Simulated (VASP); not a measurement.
# AlN (Cc) in VASP: notebook

Runs on AlN. Level: LDA. Tasks: relaxation of the atoms.

Program: VASP 6.6.1. These are calculated values, not measurements. Logs are shortened: lines on timing, memory, paths and dates and some standing lists are left out, and cuts for length are marked.

**1. The cell of the first run**

Symmetry: Cc, No. 9, monoclinic system. Conventional cell: a = 3.092 Å, b = 5.350 Å, c = 4.950 Å, α = 90.00°, β = 95.72°, γ = 90.00°. Within 2.4 Å of Al (site symmetry 1) lie 4 N at 1.83 to 1.93 Å. N (site symmetry 1) has 4 Al at 1.83 to 1.93 Å within 2.4 Å.

**2. Relaxation of the atoms, LDA (engineering shear strain xz -0.1000, normal strain along z +0.0000)**

INCAR reads:

```
SYSTEM = AlN
ALGO = Normal
EDIFF = 1E-6
EDIFFG = -0.01
ENCUT = 520
GGA = CA
IBRION = 2
ISIF = 2
ISMEAR = 0
LASPH = .True.
LCHARG = .False.
LREAL = .False.
LWAVE = .False.
NELM = 80
NSW = 50
PREC = Accurate
SIGMA = 0.05
```

KPOINTS reads:

```
k-points
0
Gamma
  9 9 6
  0 0 0
```

POSCAR reads:

```
AlN
1.0
    3.0886152983      0.0000000000     -0.1544307649
   -1.5443076491      2.6748193108      0.0772153825
   -0.2471792133      0.0000000000      4.9435842660
Al N
2 2
Direct
    0.3333333333      0.6666666667      0.0015210172
    0.6666666667      0.3333333333      0.5015210172
    0.3333333333      0.6666666667      0.3834789828
    0.6666666667      0.3333333333      0.8834789828
```

Potentials or basis: VASP PAW LDA potentials, release 64 (Al, N).

Started as:

```bash
$ cat potpaw_LDA.64/Al/POTCAR potpaw_LDA.64/N/POTCAR > POTCAR
$ mpirun -np 1 vasp_std > vasp.out
```

OUTCAR:

```text
SYSTEM = AlN
   EDIFF = 1E-6
   EDIFFG = -0.01
   ENCUT = 520
   GGA = CA
   IBRION = 2
   ISIF = 2
   ISMEAR = 0
   LASPH = .True.
   LREAL = .False.
   NELM = 80
   NSW = 50
   PREC = Accurate

 ion  position               nearest neighbor table
   1  0.333  0.667  0.002-   4 1.83   4 1.88   3 1.89   4 1.93   2 2.92   2 2.92   2 3.05   2 3.05
                             2 3.17   2 3.17
   2  0.667  0.333  0.502-   3 1.83   3 1.88   4 1.89   3 1.93   1 2.92   1 2.92   1 3.05   1 3.05
                             1 3.17   1 3.17
   3  0.333  0.667  0.383-   2 1.83   2 1.88   1 1.89   2 1.93
   4  0.667  0.333  0.883-   1 1.83   1 1.88   2 1.89   1 1.93

  LATTYP: Found a base centered monoclinic cell.
 ALAT       =     3.0924736575
 B/A-ratio  =     1.7298897951
 C/A-ratio  =     1.6005827170
 COS(beta)  =    -0.0997506234

  Lattice vectors:

 A1 = (   1.5443076491,  -2.6748193108,  -0.0772153825)
 A2 = (   1.5443076492,   2.6748193108,  -0.0772153824)
 A3 = (  -0.2471792133,   0.0000000000,   4.9435842660)

Analysis of symmetry for initial positions (statically):
=====================================================================
 Subroutine PRICEL returns:
 Original cell was already a primitive cell.

 Routine SETGRP: Setting up the symmetry group for a
 base centered monoclinic supercell.

 Subroutine GETGRP returns: Found  2 space group operations
 (whereof  1 operations were pure point group operations)
 out of a pool of  4 trial point group operations.

The static configuration has the point symmetry C_1 .
 The point group associated with its full space group is C_1h.

Analysis of symmetry for dynamics (positions and initial velocities):
=====================================================================
 Subroutine PRICEL returns:
 Original cell was already a primitive cell.

 Routine SETGRP: Setting up the symmetry group for a
 base centered monoclinic supercell.

 Subroutine GETGRP returns: Found  2 space group operations
 (whereof  1 operations were pure point group operations)
 out of a pool of  4 trial point group operations.

The dynamic configuration has the point symmetry C_1 .
 The point group associated with its full space group is C_1h.

 Subroutine INISYM returns: Found  2 space group operations
 (whereof  1 operations are pure point group operations),
 and found     1 'primitive' translations

----------------------------------------------------------------------------------------

                                     Primitive cell

  volume of cell :      40.7393

  direct lattice vectors                    reciprocal lattice vectors
     3.088615298  0.000000000 -0.154430765     0.324581137  0.186928514  0.016229057
    -1.544307649  2.674819311  0.077215382     0.000000000  0.373857029  0.000000000
    -0.247179213  0.000000000  4.943584266     0.010139468 -0.000000000  0.202789355

  length of vectors
     3.092473657  3.089580340  4.949759889     0.374911411  0.373857029  0.203042684

  position of ions in fractional coordinates (direct lattice)
     0.333333333  0.666666667  0.001521017
     0.666666667  0.333333333  0.501521017
     0.333333333  0.666666667  0.383478983
     0.666666667  0.333333333  0.883478983

  ion indices of the primitive-cell ions
   primitive index   ion index
                 1           1
                 2           2
                 3           3
                 4           4

----------------------------------------------------------------------------------------

 KPOINTS: k-points

Automatic generation of k-mesh.
 Grid dimensions read from file:
 generate k-points for:    9    9    6

 Generating k-lattice:

  Cartesian coordinates                     Fractional coordinates (reciprocal lattice)
     0.036064571  0.020769835  0.001803229     0.111111111 -0.000000000  0.000000000
     0.000000000  0.041539670  0.000000000     0.000000000  0.111111111  0.000000000
     0.001689911 -0.000000000  0.033798226     0.000000000 -0.000000000  0.166666667

  Length of vectors
     0.041656823  0.041539670  0.033840447

  Shift w.r.t. Gamma in fractional coordinates (k-lattice)
     0.000000000  0.000000000  0.000000000

 Subroutine IBZKPT returns following result:
 ===========================================

 Found    140 irreducible k-points:

 Following reciprocal coordinates:
            Coordinates               Weight
  0.000000  0.000000  0.000000      1.000000
  0.111111 -0.000000  0.000000      4.000000
  0.222222 -0.000000 -0.000000      4.000000
  0.333333 -0.000000  0.000000      4.000000
  0.444444 -0.000000 -0.000000      4.000000
  0.000000  0.111111  0.000000      2.000000
[... 16 lines left out ...]
  0.333333  0.333333  0.000000      2.000000
  0.000000  0.444444  0.000000      2.000000
 [... further k-points ...]
   k-points           NKPTS =    140   k-points in BZ     NKDIM =    140   number of bands    NBANDS=     12
   number of dos      NEDOS =    301   number of ions     NIONS =      4
   total plane-waves  NPLWV =  23040
   dimension x,y,z NGX =    24 NGY =   24 NGZ =   40
   dimension x,y,z NGXF=    48 NGYF=   48 NGZF=   80
   ions per type =               2   2
   NGX,Y,Z   is equivalent  to a cutoff of  12.90, 12.91, 13.43 a.u.
   NGXF,Y,Z  is equivalent  to a cutoff of  25.80, 25.83, 26.87 a.u.
 SYSTEM =  AlN
   PREC   = accura    normal or accurate (medium, high low for compatibility)
   ISTART =      0    job   : 0-new  1-cont  2-samecut
   ICHARG =      2    charge: 1-file 2-atom 10-const
   ISPIN  =      1    spin polarized calculation?
   LNONCOLLINEAR =      F non collinear calculations
   LSORBIT =      F    spin-orbit coupling
   LASPH  =      T    aspherical Exc in radial PAW
   ENCUT  =  520.0 eV  38.22 Ry    6.18 a.u.   5.75  5.74  9.20*2*pi/ulx,y,z
   NELM   =     80;   NELMIN=  2; NELMDL= -5     # of ELM steps
   EDIFF  = 0.1E-05   stopping-criterion for ELM
   LREAL  =      F    real-space projection
   EDIFFG = -.1E-01   stopping-criterion for IOM
   NSW    =     50    number of steps for IOM
   IBRION =      2    ionic relax: 0-MD 1-quasi-New 2-CG
   NFREE  =      1    steps in history (QN), initial steepest desc. (CG)
   ISIF   =      2    stress and relaxation
   ISYM   =      2    0-nonsym 1-usesym 2-fastsym
   POTIM  = 0.5000    time-step for ionic-motion
   TEBEG  =    0.0;   TEEND  =   0.0 temperature during run
   PSTRESS=    0.0 pullay stress
   NELECT =      16.0000    total number of electrons
   NUPDOWN=      -1.0000    fix difference up-down
   EMIN   =  10.00;   EMAX   =-10.00  energy-range for DOS
   EFERMI =   0.00;   METHOD = LEGACY
   ISMEAR =     0;   SIGMA  =   0.05  broadening in eV -4-tet -1-fermi 0-gaus
   EFERMI_NEDOS =   21; number of points for ismear=-14 and -15
   IALGO  =     38    algorithm
   IMIX   =      4    mixing-type and parameters
     AMIX     =   0.40;   BMIX     =  1.00
     AMIX_MAG =   1.60;   BMIX_MAG =  1.00
  volume/ion in A,a.u.               =      10.18        68.73
  Fermi-wavevector in a.u.,A,eV,Ry     =   1.198884  2.265562 19.555961  1.437323
  Thomas-Fermi vector in A             =   2.334761
   LORBIT       =      0    0 simple, 1 ext, 2 COOP (PROOUT), +10 PAW based schemes
   GGA     = CA    functional components
   LHFCALC =     F    Hartree Fock is set to
   AEXX    =    0.0000 exact exchange contribution
   IVDW    =     0    specifies the selected vdW correction
   LEPSILON=     F    determine dielectric tensor
   LRPA    =     F    only Hartree local field effects (RPA)
 conjugate gradient relaxation of ions
 non-spin polarized calculation
 Gauss-broadening in eV      SIGMA  =   0.05
  energy-cutoff  :      520.00
  volume of cell :       40.74
 maximum number of plane-waves:      1109
   NGX = 11   NGY = 11   NGZ = 19

--------------------------------------- Ionic step        1  -------------------------------------------

 number of electron      15.9999998 magnetization

 Free energy of the ion-electron system (eV)
  ---------------------------------------------------
  ext. energy  EPLUGINS =         0.00000000
  ---------------------------------------------------
  free energy    TOTEN  =       -32.67213474 eV

  energy without entropy =      -32.67213474  energy(sigma->0) =      -32.67213474

------------------------ aborting loop because EDIFF is reached ----------------------------------------

  FORCE on cell =-STRESS in cart. coord.  units (eV):
  Direction    XX          YY          ZZ          XY          YZ          ZX
  --------------------------------------------------------------------------------------
  -------------------------------------------------------------------------------------
  Total        0.2499386      0.2925842      0.5063920      0.0000000      0.0000000      3.3521642
  in kB        9.8294856     11.5066352     19.9151818      0.0000000      0.0000000    131.8325814
  external PRESSURE =      13.7504342 kB  Pullay stress =       0.0000000 kB
[... 251 lines left out ...]
  energy  without entropy=      -32.6939990428  energy(sigma->0) =      -32.69399904

--------------------------------------- Ionic step        8  -------------------------------------------

 number of electron      15.9999999 magnetization

 Free energy of the ion-electron system (eV)
  ---------------------------------------------------
  ext. energy  EPLUGINS =         0.00000000
  ---------------------------------------------------
  free energy    TOTEN  =       -32.69400918 eV

  energy without entropy =      -32.69400918  energy(sigma->0) =      -32.69400918

 E-fermi :   6.6595     XC(G=0): -11.3607

 val. band max:        6.3997081684   @ k =   0.0000   0.0000   0.0000
 cond. band min:      10.4855445318   @ k =   0.0000   0.0000   0.0000
 fundamental gap:      4.0858363634
 Fermi energy:         6.6594828926

 k-point     1 :       0.0000    0.0000    0.0000
  band No.  band energies     occupation
      1      -9.0351      2.00000
      2      -6.7022      2.00000
      3       0.0002      2.00000
      4       5.2553      2.00000
      5       5.2913      2.00000
      6       5.7228      2.00000
      7       5.9299      2.00000
      8       6.3997      2.00000
      9      10.4855      0.00000
     10      12.8578      0.00000
     11      16.5473      0.00000
     12      17.1612      0.00000
[... 331 lines left out ...]
 k-point    24 :       0.0000    0.4444    0.0000
  band No.  band energies     occupation
      1      -7.0588      2.00000
      2      -6.1427      2.00000
      3       0.6992      2.00000
      4       1.9894      2.00000
      5       2.5246      2.00000
      6       4.0795      2.00000
      7       4.3883      2.00000
      8       5.5202      2.00000
      9      11.9330      0.00000
     10      12.0251      0.00000
     11      13.8437      0.00000
     12      16.3040      0.00000

 [... further k-points ...]

------------------------ aborting loop because EDIFF is reached ----------------------------------------

  FORCE on cell =-STRESS in cart. coord.  units (eV):
  Direction    XX          YY          ZZ          XY          YZ          ZX
  --------------------------------------------------------------------------------------
  -------------------------------------------------------------------------------------
  Total       -0.2657628      0.2834369      0.5738629      0.0000000      0.0000000      2.9031018
  in kB      -10.4518154     11.1468940     22.5686536      0.0000000      0.0000000    114.1720335
  external PRESSURE =       7.7545774 kB  Pullay stress =       0.0000000 kB
[... 19 lines left out ...]
  FREE ENERGIE OF THE ION-ELECTRON SYSTEM (eV)
  ---------------------------------------------------
  free  energy   TOTEN  =       -32.6940091756 eV

  energy  without entropy=      -32.6940091756  energy(sigma->0) =      -32.69400918

 reached required accuracy - stopping structural energy minimisation
```

It took 2.1 min on 1 thread of Intel Xeon 6975P-C (Granite Rapids), shared host; peak memory 0.17 GiB.

What came out:

```
Free energy                  : -32.6940 eV
Energy gained by relaxing    : 5.5 meV/atom
Ionic steps                  : 8
Pressure after relaxing      : 0.8 GPa
Largest force after relaxing : 0.004 eV/Å
Band gap on the k mesh       : 4.09 eV
```

Forces in eV/Å, atoms in the order of the input:
```
Al  -0.003 -0.002  0.000
Al  -0.003  0.002  0.000
N    0.003 -0.002  0.000
N    0.003  0.002  0.000
```

Stress tensor (GPa, compression positive):
```
-1.05  0.00 11.42
 0.00  1.11  0.00
11.42  0.00  2.26
```

Step by step:
```tsv
step	energy change (eV)	largest force (eV/Å)	pressure (GPa)
1	0.0000	0.6098	1.38
2	-0.0142	0.3445	0.63
3	-0.0215	0.0729	0.80
4	-0.0218	0.0302	0.77
5	-0.0218	0.0132	0.78
6	-0.0218	0.0125	0.78
7	-0.0219	0.0113	0.78
8	-0.0219	0.0038	0.78
```

Final structure:
```
CELL_PARAMETERS angstrom
3.08862 0.00000 -0.15443
-1.54431 2.67482 0.07722
-0.24718 0.00000 4.94358
ATOMIC_POSITIONS crystal
Al 0.33913 0.66640 0.00212
Al 0.67273 0.33360 0.50212
N 0.32863 0.66911 0.38288
N 0.65952 0.33089 0.88288
```

Caveat: the cell differs from its parent crystal (engineering shear strain xz -0.1000, normal strain along z +0.0000). A k mesh can miss the band edges.

(Part 1 of 2 ends here.)
